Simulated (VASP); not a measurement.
A run of VASP 6.6.1:

The input INCAR:

```
ALGO = Normal ; EDIFF = 1E-6
ENCUT = 600 ; GGA = RE
GGA_COMPAT = False ; ISIF = 2
ISMEAR = -1 ; LASPH = True
LCHARG = True ; LELF = True
LREAL = False ; LVHAR = True
LWAVE = False ; NBANDS = 9
NELM = 120 ; PREC = Accurate
SIGMA = 0.05
```

KPOINTS

```
k-points
0
Gamma
  15 15 15
```

Contents of POSCAR:

```
Be
1.0
    0.0000000000      2.4368120610      2.4368120610
    2.4368120610      0.0000000000      2.4368120610
    2.4368120610      2.4368120610      0.0000000000
Be
2
Direct
   -0.1250000000     -0.1250000000     -0.1250000000
    0.1250000000      0.1250000000      0.1250000000
```

Potentials or basis: VASP PAW PBE potentials, release 64 (Be).

Command:

```console
$ cat potpaw_PBE.64/Be/POTCAR > POTCAR
$ mpirun -np 1 vasp_std > vasp.out
```

Hardware: 1 thread of Intel Xeon 8481C, on a shared host.

How long does it take, and how much memory?

Run time: 26 s on 1 thread of Intel Xeon 8481C, on a shared host, peak memory 0.16 GiB. Counts: scf iterations 10, k points 120.
